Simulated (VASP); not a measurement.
**IrRh4: single point with PBE**

Crystal: IrRh4.

```
Ir Rh
1.0
     2.73062    0.00000    0.00000
    -1.36531    2.36479    0.00000
     0.00000    0.00000   21.97261
Ir Rh
2 8
Direct
  0.33333 0.66667 0.75000
  0.66667 0.33333 0.25000
  0.33333 0.66667 0.95028
  0.33333 0.66667 0.15004
  0.33333 0.66667 0.34996
  0.33333 0.66667 0.54972
  0.66667 0.33333 0.04972
  0.66667 0.33333 0.45028
  0.66667 0.33333 0.65004
  0.66667 0.33333 0.84996
```

| Property | Result |
| --- | --- |
| Program | VASP 6.6.1 |
| Task | single point |
| Functional | PBE |
| Potentials or basis | VASP PAW PBE potentials, release 64 (Ir, Rh_pv) |
| Cutoff | 520 eV |
| k mesh | 18 × 18 × 2 |
| Occupations | gaussian, width 0.1 eV |
| Spin | no spin polarisation |

```
Pressure               : 0.1 GPa
Largest force          : 0.023 eV/Å
Band gap on the k mesh : zero (bands 69 and 70 overlap by 2.02 eV)
```

Forces in eV/Å, atoms in the order of the input:
```
Ir   0.000  0.000  0.000
Ir   0.000  0.000  0.000
Rh   0.000  0.000 -0.005
Rh   0.000  0.000 -0.023
Rh   0.000  0.000  0.023
Rh   0.000  0.000  0.005
Rh   0.000  0.000  0.005
Rh   0.000  0.000 -0.005
Rh   0.000  0.000 -0.023
Rh   0.000  0.000  0.023
```

Levels at points of the mesh, in eV from the Fermi level:
```
           k point  band 64  band 65  band 66  band 67  band 68  band 69  band 70  band 71  band 72  band 73
(0.00, 0.00, 0.00)    -1.58    -1.53    -1.53    -0.99    -0.83    -0.83    -0.76    -0.76    -0.69    -0.25
(0.50, 0.00, 0.00)     0.44     0.45     0.47     0.53     0.53     0.54     0.63     0.64     0.67     1.12
(0.00, 0.00, 0.50)    -1.85    -1.85    -1.85    -1.18    -1.18    -1.18    -1.18    -0.45    -0.45     0.00
(0.50, 0.00, 0.50)     0.36     0.45     0.45     0.53     0.53     0.57     0.57     0.64     0.64     1.12
```

It took 97 min on 1 thread of Intel Xeon 8259CL, on a shared host, peak memory 0.68 GiB.

Caveat: spin-orbit coupling is left out, which moves the levels of the heavy elements.
